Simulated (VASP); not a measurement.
# ZrS2 (P-3m1) in VASP: notebook

Runs on ZrS2. Level: r2SCAN. Tasks: single point.

All numbers are computed with VASP 6.6.1; they aren't measurements. Logs are shortened: lines on timing, memory, paths and dates and some standing lists are left out, and cuts for length are marked.

## Step 1: The cell of the first run

It takes space group P-3m1 (No. 164, trigonal). The conventional cell has a = 3.691 Å, b = 3.691 Å, c = 6.041 Å, α = 90.00°, β = 90.00°, γ = 120.00°. Zr (site symmetry -3m) has 6 S at 2.57 Å within 3.4 Å. Within 3.4 Å of S (site symmetry 3m) lie 3 Zr at 2.57 Å.

## Step 2: Single point, r2SCAN

The input, POSCAR:

```
ZrS2
1.0
    3.6913830000      0.0000000000      0.0000000000
   -1.8456915000      3.1968314531      0.0000000000
    0.0000000000      0.0000000000      6.0410770000
Zr S
1 2
Direct
    0.0000000000      0.0000000000      0.0000000000
    0.6666666667      0.3333333333      0.7620900000
    0.3333333333      0.6666666667      0.2379100000
```

The input, INCAR.step1:

```
  PREC = Accurate
  ENCUT = 550
  ISMEAR = -1
  SIGMA = 0.02
  LREAL = False
  LASPH = True
  NELM = 120
  NBANDS = 19
  GGA = PE
  ALGO = Normal
  EDIFF = 1E-5
  LWAVE = True
  LCHARG = False
  GGA_COMPAT = False
```

The input, INCAR.step2:

```
  PREC = Accurate
  ENCUT = 550
  EDIFF = 1E-6
  ISMEAR = -1
  SIGMA = 0.02
  LREAL = False
  LASPH = True
  NELM = 120
  ALGO = Normal
  ISIF = 2
  LWAVE = False
  LCHARG = False
  METAGGA = R2SCAN
  LMIXTAU = True
  NBANDS = 19
  ISTART = 1
  GGA_COMPAT = False
```

The input, KPOINTS:

```
Automatic mesh
0
Gamma
  3 3 2
```

Potentials or basis: VASP PAW PBE potentials, release 64 (Zr_sv, S).

On the command line:

```console
cat potpaw_PBE.64/Zr_sv/POTCAR potpaw_PBE.64/S/POTCAR > POTCAR
cp INCAR.step1 INCAR
mpirun -np 1 vasp_std > vasp.out
cp INCAR.step2 INCAR
mpirun -np 1 vasp_std > vasp.out
```

OUTCAR:

```text
PREC = Accurate
   ENCUT = 550
   EDIFF = 1E-6
   ISMEAR = -1
   LREAL = False
   LASPH = True
   NELM = 120
   ISIF = 2
   METAGGA = R2SCAN
   ISTART = 1

 ion  position               nearest neighbor table
   1  0.000  0.000  0.000-   2 2.57   3 2.57   2 2.57   3 2.57   2 2.57   3 2.57
   2  0.667  0.333  0.762-   1 2.57   1 2.57   1 2.57
   3  0.333  0.667  0.238-   1 2.57   1 2.57   1 2.57

  LATTYP: Found a hexagonal cell.
 ALAT       =     3.6913830000
 C/A-ratio  =     1.6365348705

  Lattice vectors:

 A1 = (   3.6913830000,   0.0000000000,   0.0000000000)
 A2 = (  -1.8456915000,   3.1968314531,   0.0000000000)
 A3 = (   0.0000000000,   0.0000000000,   6.0410770000)

Analysis of symmetry for initial positions (statically):
=====================================================================
 Subroutine PRICEL returns:
 Original cell was already a primitive cell.

 Routine SETGRP: Setting up the symmetry group for a
 hexagonal supercell.

 Subroutine GETGRP returns: Found 12 space group operations
 (whereof 12 operations were pure point group operations)
 out of a pool of 24 trial point group operations.

The static configuration has the point symmetry D_3d.

Analysis of symmetry for dynamics (positions and initial velocities):
=====================================================================
 Subroutine PRICEL returns:
 Original cell was already a primitive cell.

 Routine SETGRP: Setting up the symmetry group for a
 hexagonal supercell.

 Subroutine GETGRP returns: Found 12 space group operations
 (whereof 12 operations were pure point group operations)
 out of a pool of 24 trial point group operations.

The dynamic configuration has the point symmetry D_3d.

 Subroutine INISYM returns: Found 12 space group operations
 (whereof 12 operations are pure point group operations),
 and found     1 'primitive' translations

----------------------------------------------------------------------------------------

                                     Primitive cell

  volume of cell :      71.2891

  direct lattice vectors                    reciprocal lattice vectors
     3.691383000  0.000000000  0.000000000     0.270901177  0.156404868  0.000000000
    -1.845691500  3.196831453  0.000000000     0.000000000  0.312809735  0.000000000
     0.000000000  0.000000000  6.041077000     0.000000000  0.000000000  0.165533397

  length of vectors
     3.691383000  3.691383000  6.041077000     0.312809735  0.312809735  0.165533397

  position of ions in fractional coordinates (direct lattice)
     0.000000000  0.000000000  0.000000000
     0.666666667  0.333333333  0.762090000
     0.333333333  0.666666667  0.237910000

  ion indices of the primitive-cell ions
   primitive index   ion index
                 1           1
                 2           2
                 3           3

----------------------------------------------------------------------------------------

 KPOINTS: Automatic mesh

Automatic generation of k-mesh.
 Grid dimensions read from file:
 generate k-points for:    3    3    2

 Generating k-lattice:

  Cartesian coordinates                     Fractional coordinates (reciprocal lattice)
     0.090300392  0.052134956  0.000000000     0.333333333  0.000000000  0.000000000
     0.000000000  0.104269912  0.000000000     0.000000000  0.333333333  0.000000000
     0.000000000  0.000000000  0.082766699     0.000000000  0.000000000  0.500000000

  Length of vectors
     0.104269912  0.104269912  0.082766699

  Shift w.r.t. Gamma in fractional coordinates (k-lattice)
     0.000000000  0.000000000  0.000000000

 Subroutine IBZKPT returns following result:
 ===========================================

 Found      6 irreducible k-points:

 Following reciprocal coordinates:
            Coordinates               Weight
  0.000000  0.000000  0.000000      1.000000
  0.333333  0.000000  0.000000      6.000000
  0.333333  0.333333  0.000000      2.000000
  0.000000  0.000000  0.500000      1.000000
  0.333333  0.000000  0.500000      6.000000
  0.333333  0.333333  0.500000      2.000000
   k-points           NKPTS =      6   k-points in BZ     NKDIM =      6   number of bands    NBANDS=     19
   number of dos      NEDOS =    301   number of ions     NIONS =      3
   total plane-waves  NPLWV =  37632
   dimension x,y,z NGX =    28 NGY =   28 NGZ =   48
   dimension x,y,z NGXF=    56 NGYF=   56 NGZF=   96
   ions per type =               1   2
   NGX,Y,Z   is equivalent  to a cutoff of  12.61, 12.61, 13.21 a.u.
   NGXF,Y,Z  is equivalent  to a cutoff of  25.22, 25.22, 26.42 a.u.
 SYSTEM =  unknown system
   PREC   = accura    normal or accurate (medium, high low for compatibility)
   ISTART =      1    job   : 0-new  1-cont  2-samecut
   ICHARG =      0    charge: 1-file 2-atom 10-const
   ISPIN  =      1    spin polarized calculation?
   LNONCOLLINEAR =      F non collinear calculations
   LSORBIT =      F    spin-orbit coupling
   LASPH  =      T    aspherical Exc in radial PAW
   ENCUT  =  550.0 eV  40.42 Ry    6.36 a.u.   7.06  7.06 11.55*2*pi/ulx,y,z
   NELM   =    120;   NELMIN=  2; NELMDL=  0     # of ELM steps
   EDIFF  = 0.1E-05   stopping-criterion for ELM
   LREAL  =      F    real-space projection
   EDIFFG = 0.1E-04   stopping-criterion for IOM
   NSW    =      0    number of steps for IOM
   IBRION =     -1    ionic relax: 0-MD 1-quasi-New 2-CG
   NFREE  =      0    steps in history (QN), initial steepest desc. (CG)
   ISIF   =      2    stress and relaxation
   ISYM   =      2    0-nonsym 1-usesym 2-fastsym
   POTIM  = 0.5000    time-step for ionic-motion
   TEBEG  =    0.0;   TEEND  =   0.0 temperature during run
   PSTRESS=    0.0 pullay stress
   NELECT =      24.0000    total number of electrons
   NUPDOWN=      -1.0000    fix difference up-down
   EMIN   =  10.00;   EMAX   =-10.00  energy-range for DOS
   EFERMI =   0.00;   METHOD = LEGACY
   ISMEAR =    -1;   SIGMA  =   0.02  broadening in eV -4-tet -1-fermi 0-gaus
   EFERMI_NEDOS =   21; number of points for ismear=-14 and -15
   IALGO  =     38    algorithm
   IMIX   =      4    mixing-type and parameters
     AMIX     =   0.40;   BMIX     =  1.00
     AMIX_MAG =   1.60;   BMIX_MAG =  1.00
  volume/ion in A,a.u.               =      23.76       160.36
  Fermi-wavevector in a.u.,A,eV,Ry     =   1.138861  2.152136 17.646825  1.297005
  Thomas-Fermi vector in A             =   2.275565
   LORBIT       =      0    0 simple, 1 ext, 2 COOP (PROOUT), +10 PAW based schemes
   METAGGA = R2SCAN    functional components
   LHFCALC =     F    Hartree Fock is set to
   AEXX    =    0.0000 exact exchange contribution
   IVDW    =     0    specifies the selected vdW correction
   LEPSILON=     F    determine dielectric tensor
   LRPA    =     F    only Hartree local field effects (RPA)
 non-spin polarized calculation
  energy-cutoff  :      550.00
  volume of cell :       71.29
 maximum number of plane-waves:      2109
   NGX = 15   NGY = 15   NGZ = 23

 number of electron      23.9999999 magnetization

 Free energy of the ion-electron system (eV)
  ---------------------------------------------------
  ext. energy  EPLUGINS =         0.00000000
  ---------------------------------------------------
  free energy    TOTEN  =       -44.02067845 eV

  energy without entropy =      -44.02067845  energy(sigma->0) =      -44.02067845

 E-fermi :   4.3611     XC(G=0):  -9.8396

 val. band max:        3.8806673285   @ k =   0.0000   0.0000   0.0000
 cond. band min:       5.4429471779   @ k =   0.3333   0.0000   0.5000
 fundamental gap:      1.5622798494
 Fermi energy:         4.3611407694

 k-point     1 :       0.0000    0.0000    0.0000
  band No.  band energies     occupation
      1     -46.8123      2.00000
      2     -24.1749      2.00000
      3     -23.9972      2.00000
      4     -23.9972      2.00000
      5      -9.1784      2.00000
      6      -7.7277      2.00000
[... 11 lines left out ...]
     18      10.4130      0.00000
     19      10.4545      0.00000

 k-point     2 :       0.3333    0.0000    0.0000
  band No.  band energies     occupation
      1     -46.7986      2.00000
      2     -24.1903      2.00000
      3     -24.1306      2.00000
      4     -24.0385      2.00000
      5      -8.3439      2.00000
      6      -7.8878      2.00000
[... 11 lines left out ...]
     18      11.9765      0.00000
     19      12.7696      0.00000

 k-point     3 :       0.3333    0.3333    0.0000
  band No.  band energies     occupation
      1     -46.7917      2.00000
      2     -24.1716      2.00000
      3     -24.1716      2.00000
      4     -24.1104      2.00000
      5      -7.9043      2.00000
      6      -7.9043      2.00000
[... 11 lines left out ...]
     18      12.2856      0.00000
     19      14.2690      0.00000

 k-point     4 :       0.0000    0.0000    0.5000
  band No.  band energies     occupation
      1     -46.8123      2.00000
      2     -24.1753      2.00000
      3     -23.9972      2.00000
      4     -23.9972      2.00000
      5      -8.9845      2.00000
      6      -8.0237      2.00000
[... 11 lines left out ...]
     18      10.7928      0.00000
     19      12.2268      0.00000

 k-point     5 :       0.3333    0.0000    0.5000
  band No.  band energies     occupation
      1     -46.7986      2.00000
      2     -24.1902      2.00000
      3     -24.1307      2.00000
      4     -24.0384      2.00000
      5      -8.2869      2.00000
      6      -7.9459      2.00000
[... 11 lines left out ...]
     18      11.2805      0.00000
     19      12.3111      0.00000

 k-point     6 :       0.3333    0.3333    0.5000
  band No.  band energies     occupation
      1     -46.7917      2.00000
      2     -24.1715      2.00000
      3     -24.1715      2.00000
      4     -24.1105      2.00000
      5      -7.9065      2.00000
      6      -7.9065      2.00000
[... 11 lines left out ...]
     18      12.6556      0.00000
     19      13.1549      0.00000

------------------------ aborting loop because EDIFF is reached ----------------------------------------

  FORCE on cell =-STRESS in cart. coord.  units (eV):
  Direction    XX          YY          ZZ          XY          YZ          ZX
  --------------------------------------------------------------------------------------
  -------------------------------------------------------------------------------------
  Total        0.4299083      0.4299083     -0.1818267     -0.0000000      0.0000000     -0.0000000
  in kB        9.6619154      9.6619154     -4.0864379     -0.0000000      0.0000000     -0.0000000
  external PRESSURE =       5.0791310 kB  Pullay stress =       0.0000000 kB

 VOLUME and BASIS-vectors are now :
 -----------------------------------------------------------------------------
  energy-cutoff  :      550.00
  volume of cell :       71.29
      direct lattice vectors                 reciprocal lattice vectors
     3.691383000  0.000000000  0.000000000     0.270901177  0.156404868  0.000000000
    -1.845691500  3.196831453  0.000000000     0.000000000  0.312809735  0.000000000
     0.000000000  0.000000000  6.041077000     0.000000000  0.000000000  0.165533397

 POSITION                                       TOTAL-FORCE (eV/Angst)
 -----------------------------------------------------------------------------------
      0.00000      0.00000      0.00000        -0.000000      0.000000     -0.000000
      1.84569      1.06561      4.60384         0.000000      0.000000      0.110115
     -0.00000      2.13122      1.43723        -0.000000     -0.000000     -0.110115
 -----------------------------------------------------------------------------------
    total drift:                                0.000000      0.000000     -0.000000

  FREE ENERGIE OF THE ION-ELECTRON SYSTEM (eV)
  ---------------------------------------------------
  free  energy   TOTEN  =       -44.0206784515 eV

  energy  without entropy=      -44.0206784515  energy(sigma->0) =      -44.02067845
```

Wall time 68 s (1 thread of Intel Xeon 8259CL, shared host); peak memory 0.2 GiB.

Results:

```yaml
Free_energy: -44.0207 eV
Pressure: 0.5 GPa
Largest_force: 0.110 eV/Å
Band_gap_on_the_k_mesh: 1.56 eV (least direct gap 1.91 eV)
```

Forces in eV/Å, atoms in the order of the input:
```
Zr   0.000  0.000  0.000
S    0.000  0.000  0.110
S    0.000  0.000 -0.110
```

Stress tensor (GPa, compression positive):
```
 0.97  0.00  0.00
 0.00  0.97  0.00
 0.00  0.00 -0.41
```

Levels at points of the mesh, in eV from the valence-band top:
| k point | band 9 | band 10 | band 11 | band 12 | band 13 | band 14 | band 15 | band 16 |
| --- | --- | --- | --- | --- | --- | --- | --- | --- |
| (0.00, 0.00, 0.00) | -2.85 | -0.05 | -0.05 | 0.00 | 1.91 | 1.91 | 2.79 | 5.36 |
| (0.00, 0.00, 0.50) | -2.83 | -1.56 | -0.15 | -0.15 | 1.88 | 1.88 | 3.15 | 5.66 |

Caveat: the k points lie up to 0.66 Å⁻¹ apart; the PAW data sets were made with another functional, which shifts forces and pressure a little.

[end of part 1 of 3]
